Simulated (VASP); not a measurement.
# BaF2 (Fm-3m) in VASP: notebook, part 2 of 2

VASP 6.6.1.

### Step 4. Single point, PBE (19.86 Å³/atom)

This run uses another cell than the first one, of 19.86 Å³/atom.

The input, INCAR:

```
SYSTEM = BaF2
ALGO = Normal
EDIFF = 1E-6
ENCUT = 600
GGA = PE
GGA_COMPAT = .False.
ISIF = 2
ISMEAR = -1
LASPH = .True.
LCHARG = .False.
LREAL = .False.
LWAVE = .False.
NBANDS = 19
NELM = 120
PREC = Accurate
SIGMA = 0.05
```

The input, KPOINTS:

```
k-points
0
Gamma
  8 8 8
  0 0 0
```

The input, POSCAR:

```
BaF2
1.0
    0.0000000000      3.1000500000      3.1000500000
    3.1000500000      0.0000000000      3.1000500000
    3.1000500000      3.1000500000      0.0000000000
Ba F
1 2
Direct
    0.0000000000      0.0000000000      0.0000000000
    0.7500000000      0.7500000000      0.7500000000
    0.2500000000      0.2500000000      0.2500000000
```

On the command line:

```bash
> cat potpaw_PBE.64/Ba_sv/POTCAR potpaw_PBE.64/F/POTCAR > POTCAR
> mpirun -np 1 vasp_std > vasp.out
```

Run time: 28 s. Hardware: 1 thread of Intel Xeon Platinum 8259CL at 2.50GHz (Skylake/Cascade Lake), shared host; peak memory 0.22 GiB.

Results (log left out):

* Free energy: -17.1127 eV
* Pressure: 2.3 GPa
* Band gap on the k mesh: 6.76 eV (least direct gap 6.84 eV)

Levels at points of the mesh, in eV from the valence-band top:
```
           k point  band 8  band 9  band 10  band 11  band 12  band 13  band 14  band 15  band 16  band 17
(0.00, 0.00, 0.00)   -1.49   -1.49    -0.08    -0.08    -0.08     6.76     9.18     9.18    11.39    11.39
(0.50, 0.00, 0.00)   -1.09   -0.67    -0.35    -0.17    -0.17     9.10     9.17     9.17     9.79    11.58
(0.50, 0.50, 0.00)   -0.36   -0.36    -0.33    -0.33    -0.13     7.24     9.00    10.66    11.94    11.94
```

Caveat: spin-orbit coupling is left out, which moves the levels of the heavy elements. A k mesh can miss the band edges.

### Step 5. Single point, PBE (20.26 Å³/atom)

This run uses another cell than the first one, of 20.26 Å³/atom.

The input, INCAR:

```
PREC = Accurate
ENCUT = 600
EDIFF = 1E-6
ISMEAR = -1
SIGMA = 0.05
LREAL = False
LASPH = True
NELM = 120
ALGO = Normal
ISIF = 2
LWAVE = False
LCHARG = False
GGA = PE
NBANDS = 19
GGA_COMPAT = False
```

The input, KPOINTS:

```
Automatic mesh
0
Gamma
  8 8 8
```

The input, POSCAR:

```
BaF2
1.0
    0.0000000000      3.1205807308      3.1205807308
    3.1205807308      0.0000000000      3.1205807308
    3.1205807308      3.1205807308      0.0000000000
Ba F
1 2
Direct
    0.0000000000      0.0000000000      0.0000000000
    0.7500000000      0.7500000000      0.7500000000
    0.2500000000      0.2500000000      0.2500000000
```

Potentials or basis: VASP PAW PBE potentials, release 64 (Ba_sv, F).

On the command line:

```bash
> cat potpaw_PBE.64/Ba_sv/POTCAR potpaw_PBE.64/F/POTCAR > POTCAR
> mpirun -np 1 vasp_std > vasp.out
```

OUTCAR:

```text
PREC = Accurate
   ENCUT = 600
   EDIFF = 1E-6
   ISMEAR = -1
   LREAL = False
   LASPH = True
   NELM = 120
   ISIF = 2
   GGA = PE

 ion  position               nearest neighbor table
   1  0.000  0.000  0.000-   2 2.70   2 2.70   2 2.70   3 2.70   3 2.70   3 2.70   3 2.70   2 2.70

   2  0.750  0.750  0.750-   1 2.70   1 2.70   1 2.70   1 2.70
   3  0.250  0.250  0.250-   1 2.70   1 2.70   1 2.70   1 2.70

  LATTYP: Found a face centered cubic cell.
 ALAT       =     6.2411614616

  Lattice vectors:

 A1 = (   0.0000000000,   3.1205807308,   3.1205807308)
 A2 = (   3.1205807308,   0.0000000000,   3.1205807308)
 A3 = (   3.1205807308,   3.1205807308,   0.0000000000)

Analysis of symmetry for initial positions (statically):
=====================================================================
 Subroutine PRICEL returns:
 Original cell was already a primitive cell.

 Routine SETGRP: Setting up the symmetry group for a
 face centered cubic supercell.

 Subroutine GETGRP returns: Found 48 space group operations
 (whereof 48 operations were pure point group operations)
 out of a pool of 48 trial point group operations.

The static configuration has the point symmetry O_h .

Analysis of symmetry for dynamics (positions and initial velocities):
=====================================================================
 Subroutine PRICEL returns:
 Original cell was already a primitive cell.

 Routine SETGRP: Setting up the symmetry group for a
 face centered cubic supercell.

 Subroutine GETGRP returns: Found 48 space group operations
 (whereof 48 operations were pure point group operations)
 out of a pool of 48 trial point group operations.

The dynamic configuration has the point symmetry O_h .

 Subroutine INISYM returns: Found 48 space group operations
 (whereof 48 operations are pure point group operations),
 and found     1 'primitive' translations

----------------------------------------------------------------------------------------

                                     Primitive cell

  volume of cell :      60.7766

  direct lattice vectors                    reciprocal lattice vectors
     0.000000000  3.120580731  3.120580731    -0.160226587  0.160226587  0.160226587
     3.120580731  0.000000000  3.120580731     0.160226587 -0.160226587  0.160226587
     3.120580731  3.120580731  0.000000000     0.160226587  0.160226587 -0.160226587

  length of vectors
     4.413167592  4.413167592  4.413167592     0.277520589  0.277520589  0.277520589

  position of ions in fractional coordinates (direct lattice)
     0.000000000  0.000000000  0.000000000
     0.750000000  0.750000000  0.750000000
     0.250000000  0.250000000  0.250000000

  ion indices of the primitive-cell ions
   primitive index   ion index
                 1           1
                 2           2
                 3           3

----------------------------------------------------------------------------------------

 KPOINTS: Automatic mesh

Automatic generation of k-mesh.
 Grid dimensions read from file:
 generate k-points for:    8    8    8

 Generating k-lattice:

  Cartesian coordinates                     Fractional coordinates (reciprocal lattice)
    -0.020028323  0.020028323  0.020028323     0.125000000  0.000000000  0.000000000
     0.020028323 -0.020028323  0.020028323     0.000000000  0.125000000  0.000000000
     0.020028323  0.020028323 -0.020028323     0.000000000  0.000000000  0.125000000

  Length of vectors
     0.034690074  0.034690074  0.034690074

  Shift w.r.t. Gamma in fractional coordinates (k-lattice)
     0.000000000  0.000000000  0.000000000

 Subroutine IBZKPT returns following result:
 ===========================================

 Found     29 irreducible k-points:

 Following reciprocal coordinates:
            Coordinates               Weight
  0.000000  0.000000  0.000000      1.000000
  0.125000  0.000000  0.000000      8.000000
  0.250000  0.000000  0.000000      8.000000
  0.375000  0.000000  0.000000      8.000000
  0.500000  0.000000  0.000000      4.000000
  0.125000  0.125000  0.000000      6.000000
[... 16 lines left out ...]
  0.500000  0.250000  0.125000     48.000000
 -0.375000  0.250000  0.125000     24.000000
 [... further k-points ...]
   k-points           NKPTS =     29   k-points in BZ     NKDIM =     29   number of bands    NBANDS=     19
   number of dos      NEDOS =    301   number of ions     NIONS =      3
   total plane-waves  NPLWV =  46656
   dimension x,y,z NGX =    36 NGY =   36 NGZ =   36
   dimension x,y,z NGXF=    72 NGYF=   72 NGZF=   72
   ions per type =               1   2
   NGX,Y,Z   is equivalent  to a cutoff of  13.56, 13.56, 13.56 a.u.
   NGXF,Y,Z  is equivalent  to a cutoff of  27.12, 27.12, 27.12 a.u.
 SYSTEM =  unknown system
   PREC   = accura    normal or accurate (medium, high low for compatibility)
   ISTART =      0    job   : 0-new  1-cont  2-samecut
   ICHARG =      2    charge: 1-file 2-atom 10-const
   ISPIN  =      1    spin polarized calculation?
   LNONCOLLINEAR =      F non collinear calculations
   LSORBIT =      F    spin-orbit coupling
   LASPH  =      T    aspherical Exc in radial PAW
   ENCUT  =  600.0 eV  44.10 Ry    6.64 a.u.   8.81  8.81  8.81*2*pi/ulx,y,z
   NELM   =    120;   NELMIN=  2; NELMDL= -5     # of ELM steps
   EDIFF  = 0.1E-05   stopping-criterion for ELM
   LREAL  =      F    real-space projection
   EDIFFG = 0.1E-04   stopping-criterion for IOM
   NSW    =      0    number of steps for IOM
   IBRION =     -1    ionic relax: 0-MD 1-quasi-New 2-CG
   NFREE  =      0    steps in history (QN), initial steepest desc. (CG)
   ISIF   =      2    stress and relaxation
   ISYM   =      2    0-nonsym 1-usesym 2-fastsym
   POTIM  = 0.5000    time-step for ionic-motion
   TEBEG  =    0.0;   TEEND  =   0.0 temperature during run
   PSTRESS=    0.0 pullay stress
   NELECT =      24.0000    total number of electrons
   NUPDOWN=      -1.0000    fix difference up-down
   EMIN   =  10.00;   EMAX   =-10.00  energy-range for DOS
   EFERMI =   0.00;   METHOD = LEGACY
   ISMEAR =    -1;   SIGMA  =   0.05  broadening in eV -4-tet -1-fermi 0-gaus
   EFERMI_NEDOS =   21; number of points for ismear=-14 and -15
   IALGO  =     38    algorithm
   IMIX   =      4    mixing-type and parameters
     AMIX     =   0.40;   BMIX     =  1.00
     AMIX_MAG =   1.60;   BMIX_MAG =  1.00
  volume/ion in A,a.u.               =      20.26       136.71
  Fermi-wavevector in a.u.,A,eV,Ry     =   1.201065  2.269684 19.627179  1.442557
  Thomas-Fermi vector in A             =   2.336884
   LORBIT       =      0    0 simple, 1 ext, 2 COOP (PROOUT), +10 PAW based schemes
   GGA     = PE    functional components
   LHFCALC =     F    Hartree Fock is set to
   AEXX    =    0.0000 exact exchange contribution
   IVDW    =     0    specifies the selected vdW correction
   LEPSILON=     F    determine dielectric tensor
   LRPA    =     F    only Hartree local field effects (RPA)
 non-spin polarized calculation
  energy-cutoff  :      600.00
  volume of cell :       60.78
 maximum number of plane-waves:      2085
   NGX = 17   NGY = 17   NGZ = 17

 number of electron      24.0000012 magnetization

 Free energy of the ion-electron system (eV)
  ---------------------------------------------------
  ext. energy  EPLUGINS =         0.00000000
  ---------------------------------------------------
  free energy    TOTEN  =       -17.12723350 eV

  energy without entropy =      -17.12723350  energy(sigma->0) =      -17.12723350

 E-fermi :  -0.9782     XC(G=0):  -8.6103

 val. band max:       -2.1526435937   @ k =  -0.2500   0.2500   0.0000
 cond. band min:       4.5258880083   @ k =   0.0000   0.0000   0.0000
 fundamental gap:      6.6785316019
 Fermi energy:        -0.9781943889

 k-point     1 :       0.0000    0.0000    0.0000
  band No.  band energies     occupation
      1     -25.3040      2.00000
      2     -21.0540      2.00000
      3     -21.0302      2.00000
      4     -10.1684      2.00000
      5     -10.1684      2.00000
      6     -10.1684      2.00000
[... 11 lines left out ...]
     18       9.0766      0.00000
     19      13.1607      0.00000

 k-point     2 :       0.1250    0.0000    0.0000
  band No.  band energies     occupation
      1     -25.2778      2.00000
      2     -21.0702      2.00000
      3     -21.0608      2.00000
      4     -10.1945      2.00000
      5     -10.1907      2.00000
      6     -10.1907      2.00000
[... 476 lines left out ...]
 k-point    24 :      -0.3750    0.2500    0.1250
  band No.  band energies     occupation
      1     -25.0829      2.00000
      2     -21.2727      2.00000
      3     -21.1980      2.00000
      4     -10.4320      2.00000
      5     -10.2964      2.00000
      6     -10.2950      2.00000
[... 11 lines left out ...]
     18      10.2894      0.00000
     19      11.5505      0.00000

 [... further k-points ...]
[... 5 lines left out ...]
  --------------------------------------------------------------------------------------
  -------------------------------------------------------------------------------------
  Total        0.3969878      0.3969878      0.3969878     -0.0000000      0.0000000     -0.0000000
  in kB       10.4652956     10.4652956     10.4652956     -0.0000000      0.0000000     -0.0000000
  external PRESSURE =      10.4652956 kB  Pullay stress =       0.0000000 kB

 VOLUME and BASIS-vectors are now :
 -----------------------------------------------------------------------------
  energy-cutoff  :      600.00
  volume of cell :       60.78
      direct lattice vectors                 reciprocal lattice vectors
     0.000000000  3.120580731  3.120580731    -0.160226587  0.160226587  0.160226587
     3.120580731  0.000000000  3.120580731     0.160226587 -0.160226587  0.160226587
     3.120580731  3.120580731  0.000000000     0.160226587  0.160226587 -0.160226587

 POSITION                                       TOTAL-FORCE (eV/Angst)
 -----------------------------------------------------------------------------------
      0.00000      0.00000      0.00000         0.000000      0.000000      0.000000
      4.68087      4.68087      4.68087         0.000000      0.000000      0.000000
      1.56029      1.56029      1.56029        -0.000000     -0.000000     -0.000000
 -----------------------------------------------------------------------------------
    total drift:                                0.000000      0.000000      0.000000

  FREE ENERGIE OF THE ION-ELECTRON SYSTEM (eV)
  ---------------------------------------------------
  free  energy   TOTEN  =       -17.1272334957 eV

  energy  without entropy=      -17.1272334956  energy(sigma->0) =      -17.12723350
```

OSZICAR:

```text
N       E                     dE             d eps       ncg     rms          rms(c)
DAV:   1     0.157029539423E+03    0.15703E+03   -0.13886E+04  1102   0.131E+03
DAV:   2    -0.107218251309E+02   -0.16775E+03   -0.16309E+03  1376   0.272E+02
DAV:   3    -0.187812640245E+02   -0.80594E+01   -0.80285E+01  1399   0.603E+01
DAV:   4    -0.189000354906E+02   -0.11877E+00   -0.11864E+00  1341   0.677E+00
DAV:   5    -0.189029915735E+02   -0.29561E-02   -0.29560E-02  1326   0.741E-01    0.847E+00
DAV:   6    -0.171104944614E+02    0.17925E+01   -0.76842E+00  1147   0.211E+01    0.413E+00
DAV:   7    -0.171000859288E+02    0.10409E-01   -0.26766E-01  1211   0.401E+00    0.214E+00
DAV:   8    -0.171177343982E+02   -0.17648E-01   -0.65253E-02  1133   0.275E+00    0.296E-01
DAV:   9    -0.171240999816E+02   -0.63656E-02   -0.10297E-02  1205   0.721E-01    0.140E-01
DAV:  10    -0.171272184066E+02   -0.31184E-02   -0.32172E-03  1166   0.379E-01    0.368E-02
DAV:  11    -0.171272084227E+02    0.99839E-05   -0.13340E-04  1280   0.917E-02    0.185E-02
DAV:  12    -0.171272330857E+02   -0.24663E-04   -0.40079E-05  1141   0.445E-02    0.362E-03
DAV:  13    -0.171272334957E+02   -0.40994E-06   -0.37458E-07  1043   0.498E-03
   1 F= -.17127233E+02 E0= -.17127233E+02  d E =-.496027E-10
```

stdout:

```text
POSCAR found type information on POSCAR BaF
 POSCAR found :  2 types and       3 ions
 scaLAPACK will be used
 LDA part: xc-table for (Slater+PW92), standard interpolation
 POSCAR, INCAR and KPOINTS ok, starting setup
 FFT: planning ... GRIDC
 FFT: planning ... GRID_SOFT
 FFT: planning ... GRID
 WAVECAR not read
 entering main loop
```

Run time: 27 s. Hardware: 1 thread of Intel Xeon Platinum 8259CL at 2.50GHz (Skylake/Cascade Lake), shared host; peak memory 0.22 GiB.

What came out:

- Free energy: -17.1272 eV
- Pressure: 1.0 GPa
- Band gap on the k mesh: 6.68 eV (least direct gap 6.75 eV)

Caveat: spin-orbit coupling is left out, which moves the levels of the heavy elements.

### Step 6. Summary

```tsv
cell	gap on the mesh (eV)	pressure (GPa)
a = 4.325 Å, angles 60.0°, 3 atoms	6.94	5.2
a = 4.355 Å, angles 60.0°, 3 atoms	6.85	3.7
a = 4.384 Å, angles 60.0°, 3 atoms	6.76	2.3
a = 4.413 Å, angles 60.0°, 3 atoms	6.68	1.0
```

Alike in all rows: task single point; level PBE; potentials or basis VASP PAW PBE potentials, release 64 (Ba_sv, F); no spin polarisation; k mesh 8 × 8 × 8; cutoff (eV) 600; smearing fermi-dirac 0.05 eV.

Caveats: spin-orbit coupling is left out, which moves the levels of the heavy elements; the cell stands under pressure (at least some runs).

Absolute energies hang on the potentials; compare differences alone.
